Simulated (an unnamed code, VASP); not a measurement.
**Fe in VASP and in the unnamed code**

INCAR

```
PREC = Accurate
ENCUT = 600
EDIFF = 1E-6
ISMEAR = -1
SIGMA = 0.05
LREAL = False
LASPH = True
NELM = 200
ALGO = Normal
ISIF = 2
LWAVE = False
LCHARG = False
ISPIN = 2
MAGMOM = -2.213 -2.213
LORBIT = 11
LMAXMIX = 4
GGA = RE
NBANDS = 19
GGA_COMPAT = False
```

KPOINTS

```
regular mesh
0
Gamma
  18 18 18
```

POSCAR

```
Fe
1.0
    2.8932718364      0.0000000000      0.0000000000
    0.0000000000      2.8932718364      0.0000000000
    0.0000000000      0.0000000000      2.8932718364
Fe
2
Direct
    0.0000000000      0.0000000000      0.0000000000
    0.5000000000      0.5000000000      0.5000000000
```

Input for the unnamed code:

```yaml
crystal:
  lattice:
    - [2.8932718364, 0.0, 0.0]
    - [0.0, 2.8932718364, 0.0]
    - [0.0, 0.0, 2.8932718364]
  atoms:
    - { symbol: Fe, position: [0.0, 0.0, 0.0], spin: -2.213 }
    - { symbol: Fe, position: [0.5, 0.5, 0.5], spin: -2.213 }
hamiltonian:
  xc: revpbe
  pseudopotentials:
    kind: paw
    paw:
      Fe: "pseudopotentials/Fe.paw"
basis:
  ecutwfc: 420
  fft_grid_basis: typed
kpoints:
  mp_grid: { grid: [18, 18, 18], shift: [0, 0, 0] }
magnetization:
  spin_polarized: true
scf:
  occupations: { method: fermi_dirac, width: 0.05 }
output:
  stress: true
```

Alike in both runs: task single point; functional revPBE; k mesh 18 × 18 × 18; occupations fermi-dirac, width 0.05 eV; collinear spin.

|  | VASP | unnamed code |
| --- | --- | --- |
| version | VASP 6.6.1 | unnamed code |
| potentials or method | VASP PAW PBE potentials, release 64 (Fe) | plane waves (420 eV) with PAW, scalar-relativistic |
| plane-wave cutoff (eV) | 600 | 420 |
| valence electrons in the cell | 16 | 32 |

```tsv
	VASP	unnamed code	unnamed code less VASP
pressure (GPa)	-6.1	-6.5	-0.32
net moment per atom (μB)	2.33	2.29	-0.037
size of the moment on the site where the two differ most (μB)	2.34	2.36	+0.017
```

VASP's potentials were made for PBE, not for revPBE. Site moments also hang on the region over which each program counts them. VASP's potentials hold 16 valence electrons a cell and the unnamed code's 32, so a difference there can come from the potentials and not from the codes.
